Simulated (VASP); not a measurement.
# In3Se (P-6m2) in VASP: a series of runs, part 2 of 2

VASP 6.6.1. The steps go on from the part before.

**3. Single point, PBE**

This run uses another cell than the first one, of 29.24 Å³/atom.

INCAR reads:

```
PREC = Accurate
ENCUT = 520
EDIFF = 1E-7
ISMEAR = 0
SIGMA = 0.1
LREAL = False
LASPH = True
NELM = 60
ALGO = Normal
ISIF = 2
LWAVE = False
LCHARG = True
GGA = PE
LELF = True
LVHAR = True
NBANDS = 30
```

KPOINTS reads:

```
Automatic mesh
0
Gamma
  6 6 2
```

POSCAR reads:

```
In3Se
1.0
    4.0029502600      0.0000000000      0.0000000000
   -2.0014751300      3.4666566200      0.0000000000
    0.0000000000      0.0000000000      8.4275240000
In Se
3 1
Direct
    0.0000000000      0.0000000000      0.3268487700
    0.0000000000      0.0000000000      0.6731512300
    0.6666666700      0.3333333300      0.5000000000
    0.0000000000      0.0000000000      0.0000000000
```

Potentials or basis: VASP PAW PBE potentials, release 64 (In_d, Se).

The run is started by

```bash
> cat potpaw_PBE.64/In_d/POTCAR potpaw_PBE.64/Se/POTCAR > POTCAR
> mpirun -np 1 vasp_std > vasp.out
```

Run time: 99 s. Hardware: 1 thread of Intel Xeon 8259CL, shared host; peak memory 0.24 GiB.

The run converged. Its results:

| Item | Value |
| --- | --- |
| Free energy | -9.1981 eV |
| Pressure | 7.7 GPa |
| Largest force | 3.085 eV/Å |
| Band gap on the k mesh | zero (an odd number of electrons rules out a gap without spin polarisation) |

Forces on the atoms (eV/Å):
```
In   0.000  0.000 -3.085
In   0.000  0.000  3.085
In   0.000  0.000  0.000
Se   0.000  0.000  0.000
```

Stress tensor (GPa, compression positive):
```
9.87 0.00 0.00
0.00 9.87 0.00
0.00 0.00 3.40
```

Levels at points of the mesh, in eV from the Fermi level:
```tsv
k point	band 18	band 19	band 20	band 21	band 22	band 23	band 24	band 25	band 26	band 27
(0.00, 0.00, 0.00)	-6.44	-1.59	-0.42	0.20	0.20	2.59	2.59	4.42	5.53	5.53
(0.50, 0.00, 0.00)	-5.46	-4.59	-2.02	-1.63	-0.65	0.32	0.43	1.29	3.06	3.95
(0.00, 0.00, 0.50)	-5.42	-4.03	0.24	0.24	2.41	2.41	3.10	3.78	4.49	5.55
(0.50, 0.00, 0.50)	-5.46	-3.10	-3.00	-2.43	-0.57	-0.32	-0.07	2.73	4.07	4.49
```

Caveat: the k points lie up to 0.37 Å⁻¹ apart, too coarse for converged energies and pressures of a metal; spin-orbit coupling is left out, which moves the levels of the heavy elements; forces of over 1 eV/Å act on the atoms, so gaps and moduli don't describe the material at rest.

**4. Single point, PBE**

INCAR reads:

```
SYSTEM = In3Se
ALGO = Normal
EDIFF = 1E-6
ENCUT = 520
GGA = PE
ISIF = 2
ISMEAR = 0
LASPH = .True.
LCHARG = .False.
LREAL = .False.
LWAVE = .False.
NBANDS = 30
NELM = 60
PREC = Accurate
SIGMA = 0.1
```

KPOINTS reads:

```
k-points
0
Gamma
  6 6 2
  0 0 0
```

POSCAR reads:

```
In3Se
1.0
    4.5478274284      0.0000000000      0.0000000000
   -2.2739137142      3.9385340851      0.0000000000
    0.0000000000      0.0000000000      8.2400331101
In Se
3 1
Direct
    0.0000000000      0.0000000000      0.3053782976
    0.0000000000      0.0000000000      0.6946217024
    0.6666666667      0.3333333333      0.5000000000
    0.0000000000      0.0000000000      0.0000000000
```

Potentials or basis: VASP PAW PBE potentials, release 64 (In_d, Se).

The run is started by

```bash
> cat potpaw_PBE.64/In_d/POTCAR potpaw_PBE.64/Se/POTCAR > POTCAR
> mpirun -np 1 vasp_std > vasp.out
```

OUTCAR:

```text
SYSTEM = In3Se
   EDIFF = 1E-6
   ENCUT = 520
   GGA = PE
   ISIF = 2
   ISMEAR = 0
   LASPH = .True.
   LREAL = .False.
   NELM = 60
   PREC = Accurate

 ion  position               nearest neighbor table
   1  0.000  0.000  0.305-   4 2.52   3 3.08   3 3.08   3 3.08   2 3.21
   2  0.000  0.000  0.695-   4 2.52   3 3.08   3 3.08   3 3.08   1 3.21
   3  0.667  0.333  0.500-   1 3.08   2 3.08   1 3.08   2 3.08   1 3.08   2 3.08
   4  0.000  0.000  0.000-   1 2.52   2 2.52

[... 649 lines left out ...]
  FORCE on cell =-STRESS in cart. coord.  units (eV):
  Direction    XX          YY          ZZ          XY          YZ          ZX
  --------------------------------------------------------------------------------------
  -------------------------------------------------------------------------------------
  Total        0.1155085      0.1155085      0.1395708      0.0000000      0.0000000      0.0000000
  in kB        1.2538826      1.2538826      1.5150870      0.0000000      0.0000000      0.0000000
  external PRESSURE =       1.3409507 kB  Pullay stress =       0.0000000 kB

 VOLUME and BASIS-vectors are now :
 -----------------------------------------------------------------------------
  energy-cutoff  :      520.00
  volume of cell :      147.59
      direct lattice vectors                 reciprocal lattice vectors
     4.547827428  0.000000000  0.000000000     0.219885212  0.126950787  0.000000000
    -2.273913714  3.938534085  0.000000000     0.000000000  0.253901573  0.000000000
     0.000000000  0.000000000  8.240033110     0.000000000  0.000000000  0.121358736

 POSITION                                       TOTAL-FORCE (eV/Angst)
 -----------------------------------------------------------------------------------
      0.00000      0.00000      2.51633        -0.000000      0.000000     -0.001798
      0.00000      0.00000      5.72371         0.000000      0.000000      0.001798
      2.27391      1.31284      4.12002         0.000000      0.000000      0.000000
      0.00000      0.00000      0.00000         0.000000      0.000000      0.000000
 -----------------------------------------------------------------------------------
    total drift:                                0.000000     -0.000000      0.000000

  FREE ENERGIE OF THE ION-ELECTRON SYSTEM (eV)
  ---------------------------------------------------
  free  energy   TOTEN  =       -10.6295175741 eV

  energy  without entropy=      -10.6280835980  energy(sigma->0) =      -10.62880059
```

OSZICAR:

```text
N       E                     dE             d eps       ncg     rms          rms(c)
DAV:   1     0.407007998375E+03    0.40701E+03   -0.21010E+04   840   0.170E+03
DAV:   2     0.313361281528E+02   -0.37567E+03   -0.36621E+03   840   0.427E+02
DAV:   3    -0.940534202210E+01   -0.40741E+02   -0.40008E+02  1058   0.160E+02
DAV:   4    -0.111853878971E+02   -0.17800E+01   -0.17769E+01   978   0.371E+01
DAV:   5    -0.112605064428E+02   -0.75119E-01   -0.75109E-01  1230   0.694E+00    0.555E+00
DAV:   6    -0.106415810902E+02    0.61893E+00   -0.17710E+00  1310   0.126E+01    0.298E+00
DAV:   7    -0.106317386206E+02    0.98425E-02   -0.37014E-01  1216   0.423E+00    0.115E+00
DAV:   8    -0.106307689316E+02    0.96969E-03   -0.72486E-02  1162   0.245E+00    0.383E-01
DAV:   9    -0.106292588647E+02    0.15101E-02   -0.26996E-02  1274   0.147E+00    0.180E-01
DAV:  10    -0.106292991009E+02   -0.40236E-04   -0.35092E-03  1232   0.459E-01    0.104E-01
DAV:  11    -0.106294541440E+02   -0.15504E-03   -0.50381E-04  1016   0.249E-01    0.579E-02
DAV:  12    -0.106295179186E+02   -0.63775E-04   -0.20585E-04  1176   0.161E-01    0.238E-02
DAV:  13    -0.106295169513E+02    0.96722E-06   -0.56933E-05  1270   0.140E-01    0.752E-03
DAV:  14    -0.106295175741E+02   -0.62275E-06   -0.60069E-06   744   0.423E-02
   1 F= -.10629518E+02 E0= -.10628801E+02  d E =-.143398E-02
```

stdout:

```text
POSCAR found type information on POSCAR InSe
 POSCAR found :  2 types and       4 ions
 scaLAPACK will be used
 LDA part: xc-table for (Slater+PW92), standard interpolation
 POSCAR, INCAR and KPOINTS ok, starting setup
 FFT: planning ... GRIDC
 FFT: planning ... GRID_SOFT
 FFT: planning ... GRID
 WAVECAR not read
 entering main loop
```

Wall time 1.9 min (1 thread of Intel Xeon 8259CL, shared host); peak memory 0.29 GiB.

Results:

```
Free energy            : -10.6295 eV
Pressure               : 0.1 GPa
Band gap on the k mesh : zero (an odd number of electrons rules out a gap without spin polarisation)
```

Caveat: the k points lie up to 0.38 Å⁻¹ apart, too coarse for converged energies and pressures of a metal; spin-orbit coupling is left out, which moves the levels of the heavy elements.

**5. Overview**

```tsv
task	cell	k mesh	cutoff (eV)	gap on the mesh (eV)	pressure (GPa)	largest force (eV/Å)
relaxation of cell and atoms	relaxed from a = 4.548, b = 4.548, c = 8.240 Å, angles 90.0, 90.0, 120.0°, 4 atoms, atomic positions A	12 × 12 × 6	600	none	0.0	0.01
single point	a = 4.003, b = 4.003, c = 8.428 Å, angles 90.0, 90.0, 120.0°, 4 atoms, atomic positions B	6 × 6 × 2	520	none	7.7	3.08
single point	a = 4.548, b = 4.548, c = 8.240 Å, angles 90.0, 90.0, 120.0°, 4 atoms, atomic positions A	6 × 6 × 2	520	none	0.1	-
```

Alike in all rows: level PBE; potentials or basis VASP PAW PBE potentials, release 64 (In_d, Se); no spin polarisation; smearing gaussian 0.1 eV.

Caveats: some runs use coarse meshes; spin-orbit coupling is left out, which moves the levels of the heavy elements; forces of over 1 eV/Å act on the atoms, so gaps and moduli don't describe the material at rest (at least some runs).

Total energies depend on the potentials used, so only differences within one code and one set of settings carry meaning.
